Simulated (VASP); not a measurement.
# SiO2 (Pnma) in VASP: single point with PBEsol

Aim: the single point of SiO2 with PBEsol.

Everything below comes from runs of VASP 6.6.1. Logs are shortened: lines on timing, memory, paths and dates and some standing lists are left out, and cuts for length are marked.

**1. The cell of the first run**

The structure is orthorhombic, space group Pnma (No. 62). The conventional cell has a = 9.034 Å, b = 2.812 Å, c = 4.672 Å, α = 90.00°, β = 90.00°, γ = 90.00°. Si (site symmetry m) has 6 O at 1.76 to 2.04 Å within 2.3 Å. O (site symmetry m) has 3 Si at 1.76 to 1.77 Å within 2.3 Å. Within 2.4 Å of O (site symmetry m) lie 3 Si at 1.84 to 2.04 Å and 2 O at 2.10 Å.

**2. Single point, PBEsol**

The input, INCAR:

```
PREC = Accurate
ENCUT = 520
EDIFF = 1E-6
ISMEAR = 0
SIGMA = 0.1
LREAL = F
LASPH = T
NELM = 80
ALGO = Normal
ISIF = 2
LWAVE = F
LCHARG = F
GGA = PS
NBANDS = 44
```

The input, KPOINTS:

```
regular mesh
0
Gamma
  2 6 4
```

The input, POSCAR:

```
SiO2
1.0
    9.0338548544      0.0000000000      0.0000000000
    0.0000000000      2.8120506514      0.0000000000
    0.0000000000      0.0000000000      4.6715836942
Si O
4 8
Direct
    0.1615682744      0.2500000000      0.9539249096
    0.8384317256      0.7500000000      0.0460750904
    0.3384317256      0.7500000000      0.4539249096
    0.6615682744      0.2500000000      0.5460750904
    0.7732385145      0.2500000000      0.2384836807
    0.2267614855      0.7500000000      0.7615163193
    0.7267614855      0.7500000000      0.7384836807
    0.2732385145      0.2500000000      0.2615163193
    0.9651677116      0.2500000000      0.8468077922
    0.0348322884      0.7500000000      0.1531922078
    0.5348322884      0.7500000000      0.3468077922
    0.4651677116      0.2500000000      0.6531922078
```

Potentials or basis: VASP PAW PBE potentials, release 64 (Si, O).

Launch:

```bash
$ cat potpaw_PBE.64/Si/POTCAR potpaw_PBE.64/O/POTCAR > POTCAR
$ mpirun -np 1 vasp_std > vasp.out
```

OUTCAR:

```text
PREC = Accurate
   ENCUT = 520
   EDIFF = 1E-6
   ISMEAR = 0
   LREAL = F
   LASPH = T
   NELM = 80
   ISIF = 2
   GGA = PS

 ion  position               nearest neighbor table
   1  0.162  0.250  0.954-   8 1.76   6 1.77   6 1.77   9 1.84  10 2.04  10 2.04
   2  0.838  0.750  0.046-   7 1.76   5 1.77   5 1.77  10 1.84   9 2.04   9 2.04
   3  0.338  0.750  0.454-   6 1.76   8 1.77   8 1.77  11 1.84  12 2.04  12 2.04
   4  0.662  0.250  0.546-   5 1.76   7 1.77   7 1.77  12 1.84  11 2.04  11 2.04
   5  0.773  0.250  0.238-   4 1.76   2 1.77   2 1.77
   6  0.227  0.750  0.762-   3 1.76   1 1.77   1 1.77
   7  0.727  0.750  0.738-   2 1.76   4 1.77   4 1.77
   8  0.273  0.250  0.262-   1 1.76   3 1.77   3 1.77
   9  0.965  0.250  0.847-   1 1.84   2 2.04   2 2.04
  10  0.035  0.750  0.153-   2 1.84   1 2.04   1 2.04
  11  0.535  0.750  0.347-   3 1.84   4 2.04   4 2.04
  12  0.465  0.250  0.653-   4 1.84   3 2.04   3 2.04

  LATTYP: Found a simple orthorhombic cell.
 ALAT       =     2.8120506514
 B/A-ratio  =     1.6612729546
 C/A-ratio  =     3.2125505456

  Lattice vectors:

 A1 = (   0.0000000000,   2.8120506514,   0.0000000000)
 A2 = (   0.0000000000,   0.0000000000,   4.6715836942)
 A3 = (   9.0338548544,   0.0000000000,   0.0000000000)

Analysis of symmetry for initial positions (statically):
=====================================================================
 Subroutine PRICEL returns:
 Original cell was already a primitive cell.

 Routine SETGRP: Setting up the symmetry group for a
 simple orthorhombic supercell.

 Subroutine GETGRP returns: Found  8 space group operations
 (whereof  2 operations were pure point group operations)
 out of a pool of  8 trial point group operations.

The static configuration has the point symmetry S_2 .
 The point group associated with its full space group is D_2h.

Analysis of symmetry for dynamics (positions and initial velocities):
=====================================================================
 Subroutine PRICEL returns:
 Original cell was already a primitive cell.

 Routine SETGRP: Setting up the symmetry group for a
 simple orthorhombic supercell.

 Subroutine GETGRP returns: Found  8 space group operations
 (whereof  2 operations were pure point group operations)
 out of a pool of  8 trial point group operations.

The dynamic configuration has the point symmetry S_2 .
 The point group associated with its full space group is D_2h.

 Subroutine INISYM returns: Found  8 space group operations
 (whereof  2 operations are pure point group operations),
 and found     1 'primitive' translations

----------------------------------------------------------------------------------------

                                     Primitive cell

  volume of cell :     118.6753

  direct lattice vectors                    reciprocal lattice vectors
     9.033854854  0.000000000  0.000000000     0.110694716  0.000000000  0.000000000
     0.000000000  2.812050651  0.000000000     0.000000000  0.355612371  0.000000000
     0.000000000  0.000000000  4.671583694     0.000000000  0.000000000  0.214060170

  length of vectors
     9.033854854  2.812050651  4.671583694     0.110694716  0.355612371  0.214060170

  position of ions in fractional coordinates (direct lattice)
     0.161568274  0.250000000  0.953924910
     0.838431726  0.750000000  0.046075090
     0.338431726  0.750000000  0.453924910
     0.661568274  0.250000000  0.546075090
     0.773238515  0.250000000  0.238483681
     0.226761485  0.750000000  0.761516319
     0.726761485  0.750000000  0.738483681
     0.273238515  0.250000000  0.261516319
     0.965167712  0.250000000  0.846807792
     0.034832288  0.750000000  0.153192208
     0.534832288  0.750000000  0.346807792
     0.465167712  0.250000000  0.653192208

  ion indices of the primitive-cell ions
   primitive index   ion index
                 1           1
                 2           2
                 3           3
                 4           4
                 5           5
                 6           6
                 7           7
                 8           8
                 9           9
                10          10
                11          11
                12          12

----------------------------------------------------------------------------------------

 KPOINTS: regular mesh

Automatic generation of k-mesh.
 Grid dimensions read from file:
 generate k-points for:    2    6    4

 Generating k-lattice:

  Cartesian coordinates                     Fractional coordinates (reciprocal lattice)
     0.055347358  0.000000000  0.000000000     0.500000000  0.000000000  0.000000000
     0.000000000  0.059268729  0.000000000     0.000000000  0.166666667  0.000000000
     0.000000000  0.000000000  0.053515043     0.000000000  0.000000000  0.250000000

  Length of vectors
     0.055347358  0.059268729  0.053515043

  Shift w.r.t. Gamma in fractional coordinates (k-lattice)
     0.000000000  0.000000000  0.000000000

 Subroutine IBZKPT returns following result:
 ===========================================

 Found     24 irreducible k-points:

 Following reciprocal coordinates:
            Coordinates               Weight
  0.000000  0.000000  0.000000      1.000000
  0.500000  0.000000  0.000000      1.000000
  0.000000  0.166667  0.000000      2.000000
  0.500000  0.166667  0.000000      2.000000
  0.000000  0.333333  0.000000      2.000000
  0.500000  0.333333  0.000000      2.000000
[... 16 lines left out ...]
  0.000000  0.500000  0.500000      1.000000
  0.500000  0.500000  0.500000      1.000000
   k-points           NKPTS =     24   k-points in BZ     NKDIM =     24   number of bands    NBANDS=     44
   number of dos      NEDOS =    301   number of ions     NIONS =     12
   total plane-waves  NPLWV =  60480
   dimension x,y,z NGX =    70 NGY =   24 NGZ =   36
   dimension x,y,z NGXF=   140 NGYF=   48 NGZF=   72
   ions per type =               4   8
   NGX,Y,Z   is equivalent  to a cutoff of  12.88, 14.19, 12.81 a.u.
   NGXF,Y,Z  is equivalent  to a cutoff of  25.76, 28.38, 25.62 a.u.
 SYSTEM =  unknown system
   PREC   = accura    normal or accurate (medium, high low for compatibility)
   ISTART =      0    job   : 0-new  1-cont  2-samecut
   ICHARG =      2    charge: 1-file 2-atom 10-const
   ISPIN  =      1    spin polarized calculation?
   LNONCOLLINEAR =      F non collinear calculations
   LSORBIT =      F    spin-orbit coupling
   LASPH  =      T    aspherical Exc in radial PAW
   ENCUT  =  520.0 eV  38.22 Ry    6.18 a.u.  16.80  5.23  8.69*2*pi/ulx,y,z
   NELM   =     80;   NELMIN=  2; NELMDL= -5     # of ELM steps
   EDIFF  = 0.1E-05   stopping-criterion for ELM
   LREAL  =      F    real-space projection
   EDIFFG = 0.1E-04   stopping-criterion for IOM
   NSW    =      0    number of steps for IOM
   IBRION =     -1    ionic relax: 0-MD 1-quasi-New 2-CG
   NFREE  =      0    steps in history (QN), initial steepest desc. (CG)
   ISIF   =      2    stress and relaxation
   ISYM   =      2    0-nonsym 1-usesym 2-fastsym
   POTIM  = 0.5000    time-step for ionic-motion
   TEBEG  =    0.0;   TEEND  =   0.0 temperature during run
   PSTRESS=    0.0 pullay stress
   NELECT =      64.0000    total number of electrons
   NUPDOWN=      -1.0000    fix difference up-down
   EMIN   =  10.00;   EMAX   =-10.00  energy-range for DOS
   EFERMI =   0.00;   METHOD = LEGACY
   ISMEAR =     0;   SIGMA  =   0.10  broadening in eV -4-tet -1-fermi 0-gaus
   EFERMI_NEDOS =   21; number of points for ismear=-14 and -15
   IALGO  =     38    algorithm
   IMIX   =      4    mixing-type and parameters
     AMIX     =   0.40;   BMIX     =  1.00
     AMIX_MAG =   1.60;   BMIX_MAG =  1.00
  volume/ion in A,a.u.               =       9.89        66.74
  Fermi-wavevector in a.u.,A,eV,Ry     =   1.332543  2.518142 24.159483  1.775672
  Thomas-Fermi vector in A             =   2.461470
   LORBIT       =      0    0 simple, 1 ext, 2 COOP (PROOUT), +10 PAW based schemes
   GGA     = PS    functional components
   LHFCALC =     F    Hartree Fock is set to
   AEXX    =    0.0000 exact exchange contribution
   IVDW    =     0    specifies the selected vdW correction
   LEPSILON=     F    determine dielectric tensor
   LRPA    =     F    only Hartree local field effects (RPA)
 non-spin polarized calculation
 Gauss-broadening in eV      SIGMA  =   0.10
  energy-cutoff  :      520.00
  volume of cell :      118.68
 maximum number of plane-waves:      3236
 NGX is ok and might be reduce to    70
   NGX = 33   NGY = 11   NGZ = 17

 number of electron      64.0000026 magnetization

 Free energy of the ion-electron system (eV)
  ---------------------------------------------------
  ext. energy  EPLUGINS =         0.00000000
  ---------------------------------------------------
  free energy    TOTEN  =       -88.09291463 eV

  energy without entropy =      -88.08872370  energy(sigma->0) =      -88.09081916

 E-fermi :   7.2479     XC(G=0): -11.0389

 val. band max:        7.1595729369   @ k =   0.0000   0.3333   0.0000
 cond. band min:       7.2495902423   @ k =   0.0000   0.0000   0.0000
 fundamental gap:      0.0900173054
 Fermi energy:         7.2478569909

 k-point     1 :       0.0000    0.0000    0.0000
  band No.  band energies     occupation
      1     -17.3420      2.00000
      2     -17.1711      2.00000
      3     -15.6240      2.00000
      4     -15.5942      2.00000
      5     -13.3051      2.00000
      6     -12.7358      2.00000
[... 36 lines left out ...]
     43      15.1072      0.00000
     44      15.1194      0.00000

 k-point     2 :       0.5000    0.0000    0.0000
  band No.  band energies     occupation
      1     -17.2608      2.00000
      2     -17.2608      2.00000
      3     -15.6057      2.00000
      4     -15.6057      2.00000
      5     -13.0373      2.00000
      6     -13.0373      2.00000
[... 36 lines left out ...]
     43      14.8569      0.00000
     44      14.8569      0.00000

 k-point     3 :       0.0000    0.1667    0.0000
  band No.  band energies     occupation
      1     -17.0824      2.00000
      2     -16.9301      2.00000
      3     -15.5317      2.00000
      4     -15.5076      2.00000
      5     -13.0007      2.00000
      6     -12.4899      2.00000
[... 36 lines left out ...]
     43      14.1743      0.00000
     44      15.0347      0.00000

 k-point     4 :       0.5000    0.1667    0.0000
  band No.  band energies     occupation
      1     -17.0097      2.00000
      2     -17.0097      2.00000
      3     -15.5173      2.00000
      4     -15.5173      2.00000
      5     -12.7586      2.00000
      6     -12.7586      2.00000
[... 882 lines left out ...]
     43      14.8309      0.00000
     44      14.8309      0.00000

 k-point    23 :       0.0000    0.5000    0.5000
  band No.  band energies     occupation
      1     -15.6768      2.00000
      2     -15.6768      2.00000
      3     -15.6524      2.00000
      4     -15.6524      2.00000
      5     -11.0677      2.00000
      6     -11.0677      2.00000
[... 36 lines left out ...]
     43      15.5398      0.00000
     44      15.5447      0.00000

 k-point    24 :       0.5000    0.5000    0.5000
  band No.  band energies     occupation
      1     -15.6646      2.00000
      2     -15.6646      2.00000
      3     -15.6646      2.00000
      4     -15.6646      2.00000
      5     -10.9782      2.00000
      6     -10.9782      2.00000
[... 36 lines left out ...]
     43      15.1469      0.00000
     44      15.1469      0.00000

------------------------ aborting loop because EDIFF is reached ----------------------------------------

  FORCE on cell =-STRESS in cart. coord.  units (eV):
  Direction    XX          YY          ZZ          XY          YZ          ZX
  --------------------------------------------------------------------------------------
  -------------------------------------------------------------------------------------
  Total      -33.9857774      0.3947660      3.9542827      0.0000000      0.0000000      0.0000000
  in kB     -458.8253557      5.3295426     53.3848361      0.0000000      0.0000000      0.0000000
  external PRESSURE =    -133.3703257 kB  Pullay stress =       0.0000000 kB

 VOLUME and BASIS-vectors are now :
 -----------------------------------------------------------------------------
  energy-cutoff  :      520.00
  volume of cell :      118.68
      direct lattice vectors                 reciprocal lattice vectors
     9.033854854  0.000000000  0.000000000     0.110694716  0.000000000  0.000000000
     0.000000000  2.812050651  0.000000000     0.000000000  0.355612371  0.000000000
     0.000000000  0.000000000  4.671583694     0.000000000  0.000000000  0.214060170

 POSITION                                       TOTAL-FORCE (eV/Angst)
 -----------------------------------------------------------------------------------
      1.45958      0.70301      4.45634        -8.679942     -0.000000      2.565691
      7.57427      2.10904      0.21524         8.679942     -0.000000     -2.565691
      3.05734      2.10904      2.12055         8.679942      0.000000      2.565691
      5.97651      0.70301      2.55104        -8.679942     -0.000000     -2.565691
      6.98532      0.70301      1.11410         0.348925     -0.000000      0.029662
      2.04853      2.10904      3.55749        -0.348925     -0.000000     -0.029662
      6.56546      2.10904      3.44989        -0.348925     -0.000000      0.029662
      2.46840      0.70301      1.22170         0.348925      0.000000     -0.029662
      8.71919      0.70301      3.95593        -4.213045     -0.000000     -3.400799
      0.31467      2.10904      0.71565         4.213045      0.000000      3.400799
      4.83160      2.10904      1.62014         4.213045     -0.000000     -3.400799
      4.20226      0.70301      3.05144        -4.213045      0.000000      3.400799
 -----------------------------------------------------------------------------------
    total drift:                               -0.000000     -0.000000     -0.000000

  FREE ENERGIE OF THE ION-ELECTRON SYSTEM (eV)
  ---------------------------------------------------
  free  energy   TOTEN  =       -88.0929146260 eV

  energy  without entropy=      -88.0887237014  energy(sigma->0) =      -88.09081916
```

It took 47 s on 1 thread of Intel Xeon 6975P-C (Granite Rapids), shared host; peak memory 0.27 GiB.

What came out:

* Free energy: -88.0929 eV
* Pressure: -13.3 GPa
* Largest force: 9.051 eV/Å

Forces in eV/Å, atoms in the order of the input:
```
Si  -8.680  0.000  2.566
Si   8.680  0.000 -2.566
Si   8.680  0.000  2.566
Si  -8.680  0.000 -2.566
O    0.349  0.000  0.030
O   -0.349  0.000 -0.030
O   -0.349  0.000  0.030
O    0.349  0.000 -0.030
O   -4.213  0.000 -3.401
O    4.213  0.000  3.401
O    4.213  0.000 -3.401
O   -4.213  0.000  3.401
```

Stress tensor (GPa, compression positive):
```
-45.88   0.00   0.00
  0.00   0.53   0.00
  0.00   0.00   5.34
```

Caveat: the k points lie up to 0.37 Å⁻¹ apart; the PAW data sets were made with another functional, which shifts forces and pressure a little.
